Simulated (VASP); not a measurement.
# TiC in VASP: relaxation of the atoms with PBE

Aim: the relaxation of the atoms of TiC with PBE.

Program: VASP 6.6.1. These are calculated values, not measurements. Logs are shortened: lines on timing, memory, paths and dates and some standing lists are left out, and cuts for length are marked.

## 1. The cell of the first run

The cell holds a slab with vacuum, 14 atoms: a = 3.064 Å, b = 3.064 Å, c = 27.998 Å, α = 90.00°, β = 90.00°, γ = 90.00°.

## 2. Relaxation of the atoms, PBE

Input file INCAR:

```
SYSTEM = TiC
ALGO     = Normal         ! electronic algorithm
DIPOL    = 0.5 0.5 0.500
EDIFF    = 1E-7           ! SCF threshold, eV
EDIFFG   = -0.02          ! ionic threshold
ENCUT    = 520            ! plane-wave cutoff, eV
GGA      = PE             ! functional
IBRION   = 2              ! ionic algorithm
IDIPOL   = 3            
ISIF     = 2              ! what is computed and relaxed
ISMEAR   = 0              ! smearing method
KPAR     = 4            
LASPH    = .True.         ! aspherical terms in the spheres
LCHARG   = .False.        ! write CHGCAR
LDIPOL   = .True.       
LREAL    = .False.        ! projectors in reciprocal space
LWAVE    = .False.        ! write WAVECAR
NELM     = 100            ! most SCF steps
NSW      = 80             ! ionic steps
PREC     = Accurate       ! precision mode
SIGMA    = 0.1            ! smearing width, eV
```

Input file KPOINTS:

```
k-points
0
Gamma
  11 11 1
  0 0 0
```

Input file POSCAR:

```
TiC
1.0
    3.0637674445      0.0000000000      0.0000000000
    0.0000000000      3.0637674445      0.0000000000
    0.0000000000      0.0000000000     27.9984644158
Ti C
7 7
Direct
    0.5000000000      0.5000000000      0.2678718336
    0.0000000000      0.0000000000      0.3452478890
    0.5000000000      0.5000000000      0.4226239445
    0.0000000000      0.0000000000      0.5000000000
    0.5000000000      0.5000000000      0.5773760555
    0.0000000000      0.0000000000      0.6547521110
    0.5000000000      0.5000000000      0.7321281664
    0.0000000000      0.0000000000      0.2678718336
    0.5000000000      0.5000000000      0.3452478890
    0.0000000000      0.0000000000      0.4226239445
    0.5000000000      0.5000000000      0.5000000000
    0.0000000000      0.0000000000      0.5773760555
    0.5000000000      0.5000000000      0.6547521110
    0.0000000000      0.0000000000      0.7321281664
```

Potentials or basis: VASP PAW PBE potentials, release 64 (Ti_sv, C).

Run with:

```console
cat potpaw_PBE.64/Ti_sv/POTCAR potpaw_PBE.64/C/POTCAR > POTCAR
mpirun -np 4 vasp_std > vasp.out
```

OUTCAR:

```text
SYSTEM = TiC
   EDIFF = 1E-7
   EDIFFG = -0.02
   ENCUT = 520
   GGA = PE
   IBRION = 2
   ISIF = 2
   ISMEAR = 0
   LASPH = .True.
   LREAL = .False.
   NELM = 100
   NSW = 80
   PREC = Accurate

 ion  position               nearest neighbor table
   1  0.500  0.500  0.268-   9 2.17   8 2.17   8 2.17   8 2.17   8 2.17
   2  0.000  0.000  0.345-   8 2.17   9 2.17   9 2.17   9 2.17   9 2.17  10 2.17
   3  0.500  0.500  0.423-  10 2.17  10 2.17  10 2.17  10 2.17  11 2.17   9 2.17
   4  0.000  0.000  0.500-  11 2.17  11 2.17  11 2.17  11 2.17  12 2.17  10 2.17
   5  0.500  0.500  0.577-  12 2.17  12 2.17  12 2.17  12 2.17  11 2.17  13 2.17
   6  0.000  0.000  0.655-  14 2.17  13 2.17  13 2.17  13 2.17  13 2.17  12 2.17
   7  0.500  0.500  0.732-  13 2.17  14 2.17  14 2.17  14 2.17  14 2.17
   8  0.000  0.000  0.268-   2 2.17   1 2.17   1 2.17   1 2.17   1 2.17
   9  0.500  0.500  0.345-   1 2.17   2 2.17   2 2.17   2 2.17   2 2.17   3 2.17
  10  0.000  0.000  0.423-   3 2.17   3 2.17   3 2.17   3 2.17   4 2.17   2 2.17
  11  0.500  0.500  0.500-   4 2.17   4 2.17   4 2.17   4 2.17   5 2.17   3 2.17
  12  0.000  0.000  0.577-   5 2.17   5 2.17   5 2.17   5 2.17   4 2.17   6 2.17
  13  0.500  0.500  0.655-   7 2.17   6 2.17   6 2.17   6 2.17   6 2.17   5 2.17
  14  0.000  0.000  0.732-   6 2.17   7 2.17   7 2.17   7 2.17   7 2.17

  LATTYP: Found a simple tetragonal cell.
 ALAT       =     3.0637674445
 C/A-ratio  =     9.1385736427

  Lattice vectors:

 A1 = (   3.0637674445,   0.0000000000,   0.0000000000)
 A2 = (   0.0000000000,   3.0637674445,   0.0000000000)
 A3 = (   0.0000000000,   0.0000000000,  27.9984644158)

Analysis of symmetry for initial positions (statically):
=====================================================================
 Subroutine PRICEL returns:
 Original cell was already a primitive cell.

 Routine SETGRP: Setting up the symmetry group for a
 simple tetragonal supercell.

 Subroutine GETGRP returns: Found 16 space group operations
 (whereof 16 operations were pure point group operations)
 out of a pool of 16 trial point group operations.

The static configuration has the point symmetry D_4h.

Analysis of symmetry for dynamics (positions and initial velocities):
=====================================================================
 Subroutine PRICEL returns:
 Original cell was already a primitive cell.

 Routine SETGRP: Setting up the symmetry group for a
 simple tetragonal supercell.

 Subroutine GETGRP returns: Found 16 space group operations
 (whereof 16 operations were pure point group operations)
 out of a pool of 16 trial point group operations.

The dynamic configuration has the point symmetry D_4h.

 Subroutine INISYM returns: Found 16 space group operations
 (whereof 16 operations are pure point group operations),
 and found     1 'primitive' translations

----------------------------------------------------------------------------------------

                                     Primitive cell

  volume of cell :     262.8124

  direct lattice vectors                    reciprocal lattice vectors
     3.063767444  0.000000000  0.000000000     0.326395530  0.000000000  0.000000000
     0.000000000  3.063767444  0.000000000     0.000000000  0.326395530  0.000000000
     0.000000000  0.000000000 27.998464416     0.000000000  0.000000000  0.035716244

  length of vectors
     3.063767444  3.063767444 27.998464416     0.326395530  0.326395530  0.035716244

  position of ions in fractional coordinates (direct lattice)
     0.500000000  0.500000000  0.267871834
     0.000000000  0.000000000  0.345247889
     0.500000000  0.500000000  0.422623945
     0.000000000  0.000000000  0.500000000
     0.500000000  0.500000000  0.577376055
     0.000000000  0.000000000  0.654752111
     0.500000000  0.500000000  0.732128166
     0.000000000  0.000000000  0.267871834
     0.500000000  0.500000000  0.345247889
     0.000000000  0.000000000  0.422623945
     0.500000000  0.500000000  0.500000000
     0.000000000  0.000000000  0.577376055
     0.500000000  0.500000000  0.654752111
     0.000000000  0.000000000  0.732128166

  ion indices of the primitive-cell ions
   primitive index   ion index
                 1           1
                 2           2
[... 41 lines left out ...]
  0.000000  0.000000  0.000000      1.000000
  0.090909  0.000000  0.000000      4.000000
  0.181818  0.000000  0.000000      4.000000
  0.272727  0.000000  0.000000      4.000000
  0.363636  0.000000  0.000000      4.000000
  0.454545  0.000000  0.000000      4.000000
[... 13 lines left out ...]
  0.454545  0.363636  0.000000      8.000000
  0.454545  0.454545  0.000000      4.000000
   k-points           NKPTS =     21   k-points in BZ     NKDIM =     21   number of bands    NBANDS=     67
   number of dos      NEDOS =    301   number of ions     NIONS =     14
   total plane-waves  NPLWV = 120960
   dimension x,y,z NGX =    24 NGY =   24 NGZ =  210
   dimension x,y,z NGXF=    48 NGYF=   48 NGZF=  420
   ions per type =               7   7
   NGX,Y,Z   is equivalent  to a cutoff of  13.02, 13.02, 12.47 a.u.
   NGXF,Y,Z  is equivalent  to a cutoff of  26.05, 26.05, 24.94 a.u.
 SYSTEM =  TiC
   PREC   = accura    normal or accurate (medium, high low for compatibility)
   ISTART =      0    job   : 0-new  1-cont  2-samecut
   ICHARG =      2    charge: 1-file 2-atom 10-const
   ISPIN  =      1    spin polarized calculation?
   LNONCOLLINEAR =      F non collinear calculations
   LSORBIT =      F    spin-orbit coupling
   LASPH  =      T    aspherical Exc in radial PAW
   ENCUT  =  520.0 eV  38.22 Ry    6.18 a.u.   5.70  5.70 52.06*2*pi/ulx,y,z
   NELM   =    100;   NELMIN=  2; NELMDL= -5     # of ELM steps
   EDIFF  = 0.1E-06   stopping-criterion for ELM
   LREAL  =      F    real-space projection
   EDIFFG = -.2E-01   stopping-criterion for IOM
   NSW    =     80    number of steps for IOM
   IBRION =      2    ionic relax: 0-MD 1-quasi-New 2-CG
   NFREE  =      1    steps in history (QN), initial steepest desc. (CG)
   ISIF   =      2    stress and relaxation
   ISYM   =      2    0-nonsym 1-usesym 2-fastsym
   POTIM  = 0.5000    time-step for ionic-motion
   TEBEG  =    0.0;   TEEND  =   0.0 temperature during run
   PSTRESS=    0.0 pullay stress
   NELECT =     112.0000    total number of electrons
   NUPDOWN=      -1.0000    fix difference up-down
   EMIN   =  10.00;   EMAX   =-10.00  energy-range for DOS
   EFERMI =   0.00;   METHOD = LEGACY
   ISMEAR =     0;   SIGMA  =   0.10  broadening in eV -4-tet -1-fermi 0-gaus
   EFERMI_NEDOS =   21; number of points for ismear=-14 and -15
   IALGO  =     38    algorithm
   IMIX   =      4    mixing-type and parameters
     AMIX     =   0.40;   BMIX     =  1.00
     AMIX_MAG =   1.60;   BMIX_MAG =  1.00
  volume/ion in A,a.u.               =      18.77       126.68
  Fermi-wavevector in a.u.,A,eV,Ry     =   1.231967  2.328079 20.650127  1.517741
  Thomas-Fermi vector in A             =   2.366755
   LORBIT       =      0    0 simple, 1 ext, 2 COOP (PROOUT), +10 PAW based schemes
   GGA     = PE    functional components
   LHFCALC =     F    Hartree Fock is set to
   AEXX    =    0.0000 exact exchange contribution
   IVDW    =     0    specifies the selected vdW correction
   LEPSILON=     F    determine dielectric tensor
   LRPA    =     F    only Hartree local field effects (RPA)
 conjugate gradient relaxation of ions
 non-spin polarized calculation
 Gauss-broadening in eV      SIGMA  =   0.10
  energy-cutoff  :      520.00
  volume of cell :      262.81
 maximum number of plane-waves:      7136
 NGX is ok and might be reduce to    24

--------------------------------------- Ionic step        1  -------------------------------------------

 number of electron     112.0000040 magnetization

 Free energy of the ion-electron system (eV)
  ---------------------------------------------------
  ext. energy  EPLUGINS =         0.00000000
  ---------------------------------------------------
  free energy    TOTEN  =      -128.91273515 eV

  energy without entropy =     -128.90088938  energy(sigma->0) =     -128.90681227

------------------------ aborting loop because EDIFF is reached ----------------------------------------

  FORCE on cell =-STRESS in cart. coord.  units (eV):
  Direction    XX          YY          ZZ          XY          YZ          ZX
  --------------------------------------------------------------------------------------
  -------------------------------------------------------------------------------------
  Total       -4.4019964     -4.4019964     -2.2099056      0.0000000      0.0000000      0.0000000
  in kB      -26.8357946    -26.8357946    -13.4721995      0.0000000      0.0000000      0.0000000
  external PRESSURE =     -22.3812629 kB  Pullay stress =       0.0000000 kB
[... 77 lines left out ...]
  FREE ENERGIE OF THE ION-ELECTRON SYSTEM (eV)
  ---------------------------------------------------
  free  energy   TOTEN  =      -129.0764662163 eV

  energy  without entropy=     -129.0640838391  energy(sigma->0) =     -129.07027503

 dipolmoment           0.000000      0.000000      0.000000 electrons x Angstroem

--------------------------------------- Ionic step        3  -------------------------------------------

 number of electron     112.0000042 magnetization

------------------------ aborting loop because EDIFF is reached ----------------------------------------
[... 139 lines left out ...]
--------------------------------------- Ionic step        6  -------------------------------------------

 number of electron     112.0000043 magnetization

 dipolmoment           0.000000      0.000000     -0.000000 electrons x Angstroem

 Free energy of the ion-electron system (eV)
  ---------------------------------------------------
  ext. energy  EPLUGINS =         0.00000000
  ---------------------------------------------------
  free energy    TOTEN  =      -129.08013309 eV

  energy without entropy =     -129.06743460  energy(sigma->0) =     -129.07378385

 E-fermi :   2.9446     XC(G=0):  -7.4901

 val. band max:        2.9175500533   @ k =   0.0000   0.0000   0.0000
 cond. band min:       2.9670880227   @ k =   0.3636   0.2727   0.0000
 fundamental gap:      0.0495379694
 Fermi energy:         2.9445779956

 k-point     1 :       0.0000    0.0000    0.0000
  band No.  band energies     occupation
      1     -53.6034      2.00000
      2     -53.5644      2.00000
      3     -53.5408      2.00000
      4     -53.5008      2.00000
      5     -53.4976      2.00000
      6     -53.3668      2.00000
[... 1459 lines left out ...]
     66       6.1781      0.00000
     67       6.1900      0.00000

------------------------ aborting loop because EDIFF is reached ----------------------------------------

 vacuum level on the upper side and lower side of the slab       (xc-potential included)        -0.011        -0.011

  FORCE on cell =-STRESS in cart. coord.  units (eV):
  Direction    XX          YY          ZZ          XY          YZ          ZX
  --------------------------------------------------------------------------------------
  -------------------------------------------------------------------------------------
  Total       -4.1317265     -4.1317265     -0.5819093      0.0000000      0.0000000      0.0000000
  in kB      -25.1881540    -25.1881540     -3.5474810      0.0000000      0.0000000      0.0000000
  external PRESSURE =     -17.9745963 kB  Pullay stress =       0.0000000 kB
[... 29 lines left out ...]
  FREE ENERGIE OF THE ION-ELECTRON SYSTEM (eV)
  ---------------------------------------------------
  free  energy   TOTEN  =      -129.0801330891 eV

  energy  without entropy=     -129.0674346042  energy(sigma->0) =     -129.07378385

 reached required accuracy - stopping structural energy minimisation

 vacuum level on the upper side and lower side of the slab         7.516         7.516
```

It took 16 min on 4 MPI ranks of Intel Xeon Platinum 8259CL at 2.50GHz (Skylake/Cascade Lake), shared host; peak memory 0.53 GiB.

Results:

```
Free energy                  : -129.0801 eV
Energy gained by relaxing    : 12.0 meV/atom
Ionic steps                  : 6
Largest force after relaxing : 0.014 eV/Å
Band gap on the k mesh       : zero (bands 56 and 57 overlap by 0.79 eV)
```

Forces in eV/Å, atoms in the order of the input:
```
Ti   0.000  0.000  0.009
Ti   0.000  0.000  0.010
Ti   0.000  0.000  0.008
Ti   0.000  0.000  0.000
Ti   0.000  0.000 -0.008
Ti   0.000  0.000 -0.010
Ti   0.000  0.000 -0.009
C    0.000  0.000  0.014
C    0.000  0.000  0.007
C    0.000  0.000  0.007
C    0.000  0.000  0.000
C    0.000  0.000 -0.007
C    0.000  0.000 -0.007
C    0.000  0.000 -0.014
```

Step by step:
```
step  energy change (eV)  largest force (eV/Å)  pressure (GPa)
   1              0.0000                1.4428           -2.24
   2             -0.1637                0.2308           -1.75
   3             -0.1648                0.1549           -1.80
   4             -0.1671                0.0436           -1.81
   5             -0.1673                0.0365           -1.81
   6             -0.1674                0.0139           -1.80
```

Final structure:
```
Ti C
1.0
     3.06377    0.00000    0.00000
     0.00000    3.06377    0.00000
     0.00000    0.00000   27.99846
Ti C
7 7
Direct
  0.50000 0.50000 0.27030
  0.00000 0.00000 0.34573
  0.50000 0.50000 0.42276
  0.00000 0.00000 0.50000
  0.50000 0.50000 0.57724
  0.00000 0.00000 0.65427
  0.50000 0.50000 0.72970
  0.00000 0.00000 0.26616
  0.50000 0.50000 0.34454
  0.00000 0.00000 0.42212
  0.50000 0.50000 0.50000
  0.00000 0.00000 0.57788
  0.50000 0.50000 0.65546
  0.00000 0.00000 0.73384
```

Levels at points of the mesh, in eV from the Fermi level:
| k point | band 52 | band 53 | band 54 | band 55 | band 56 | band 57 | band 58 | band 59 | band 60 | band 61 |
| --- | --- | --- | --- | --- | --- | --- | --- | --- | --- | --- |
| (0.00, 0.00, 0.00) | -0.06 | -0.03 | -0.03 | 0.15 | 0.28 | 0.28 | 0.56 | 0.66 | 0.66 | 0.73 |

The gap in the log of VASP goes by the Fermi energy; the results here count the filled bands.